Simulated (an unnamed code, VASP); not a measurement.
TiC: VASP beside the unnamed code

```
Ti C
1.0
     0.00000    2.16435    2.16435
     2.16435    0.00000    2.16435
     2.16435    2.16435    0.00000
Ti C
1 1
Direct
  0.00000 0.00000 0.00000
  0.50000 0.50000 0.50000
```

Alike in both runs: functional r2SCAN; k mesh 16 × 16 × 16; occupations fermi-dirac, width 0.15 eV; no spin polarisation.

The unnamed code relaxed the structure, and its values are those at the end. VASP's run is a single point on that final structure, the one shown.

|  | VASP | unnamed code |
| --- | --- | --- |
| version | VASP 6.6.1 | unnamed code |
| potentials or method | VASP PAW PBE potentials, release 64 (Ti_sv, C) | scalar-relativistic, plane waves, PAW |
| plane-wave cutoff (eV) | 520 | 500 |
| valence electrons in the cell | 16 | 16 |

|  | VASP | unnamed code | unnamed code less VASP |
| --- | --- | --- | --- |
| gap on the k mesh at the Fermi level (eV) | none | none | - |
| pressure (GPa) | 0.8 | 0.0 | -0.82 |

VASP's potentials were made for PBE, not for r2SCAN. A gap of «none» marks a metal or a gap that the smearing closes. With one functional, cell and mesh, what is left measures potentials, basis and numerics.

Cost of the runs:

- unnamed code: 3.4 s of wall time on 4 threads of an Arm Neoverse V2, started by `dft run input.yaml --threads 4 --pin off --max-ram 10240MiB --backend cpu --events-out ev --progress --plain --runs-dir out`.

Each run was timed once on a shared host, so it is rough. The unnamed code's time covers its whole relaxation, of 3 steps. The unnamed code was a development build. These times show the scale of the cost.
